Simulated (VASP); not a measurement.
Write the native input for VASP 6.6.1 that does the following.

```yaml
Task: single point
Functional: PBE
Potentials_or_basis: VASP PAW PBE potentials, release 64 (C, H)
Cutoff: 520 eV
k_mesh: 4 × 7 × 1
Occupations: gaussian, width 0.03 eV
Spin: no spin polarisation
Dipole_correction: yes
Further_INCAR_settings: ALGO = Normal; EDIFF = 1e-06; NBANDS = 60; NELMDL = -8
```

The structure of HC5 lies in POSCAR:

```
HC5
1.0
    5.0510420376      0.0000000000      0.0000000000
    0.0000000000      2.5255209687      0.0000000000
    0.0000000000      0.0000000000     24.1565586443
C H
20 4
Direct
   -0.0893424126      0.0000000000      0.3365515594
    0.5893424126      1.0000000000      0.3365515594
    0.5179679958      0.5000000000      0.3701017288
   -0.0179679958      0.5000000000      0.3701017288
    0.2500000000      0.5000000000      0.4038236351
    0.7500000000      0.5000000000      0.4111846696
    0.7500000000      1.0000000000      0.4464436974
    0.2500000000      1.0000000000      0.4424402786
    0.5000046589      0.0000000000      0.4815232452
   -0.0000046589      0.0000000000      0.4815232452
    0.0000046599      0.5000000000      0.5184767540
    0.4999953401      0.5000000000      0.5184767540
    0.7500000000      0.5000000000      0.5575597201
    0.2500000000      0.5000000000      0.5535563019
    0.2500000000      0.0000000000      0.5888153319
    0.7500000000      0.0000000000      0.5961763625
    0.0179679977      0.0000000000      0.6298982719
    0.4820320023      0.0000000000      0.6298982719
    0.4106576058      0.5000000000      0.6634484387
    0.0893423942      0.5000000000      0.6634484387
    0.4952170919      0.5000000000      0.7054340669
    0.0047829081      0.5000000000      0.7054340669
   -0.0047828870      0.0000000000      0.2945659367
    0.5047828870      1.0000000000      0.2945659367
```

These files were run (other wordings do the same):

INCAR

```
SYSTEM = HC5
ALGO = Normal
DIPOL = 0.5 0.5 0.500
EDIFF = 1E-6
ENCUT = 520
GGA = PE
GGA_COMPAT = .False.
IDIPOL = 3
ISIF = 2
ISMEAR = 0
LASPH = .True.
LCHARG = .True.
LDIPOL = .True.
LELF = .True.
LREAL = .False.
LVACPOTAV = .True.
LVHAR = .True.
LWAVE = .False.
NBANDS = 60
NELM = 120
NELMDL = -8
PREC = Accurate
SIGMA = 0.03
```

KPOINTS

```
k-points
0
Gamma
  4 7 1
  0 0 0
```

Potentials or basis: VASP PAW PBE potentials, release 64 (C, H).

Run with:

```console
$ cat potpaw_PBE.64/C/POTCAR potpaw_PBE.64/H/POTCAR > POTCAR
$ mpirun -np 1 vasp_std > vasp.out
```

Results of the run:

The largest force is 0.062 eV/Å and the band gap on the k mesh is 3.25 eV.

It took 13 min on 1 thread of Oxide Virtual Turin-like Processor, with other jobs on the host, peak memory 0.4 GiB.
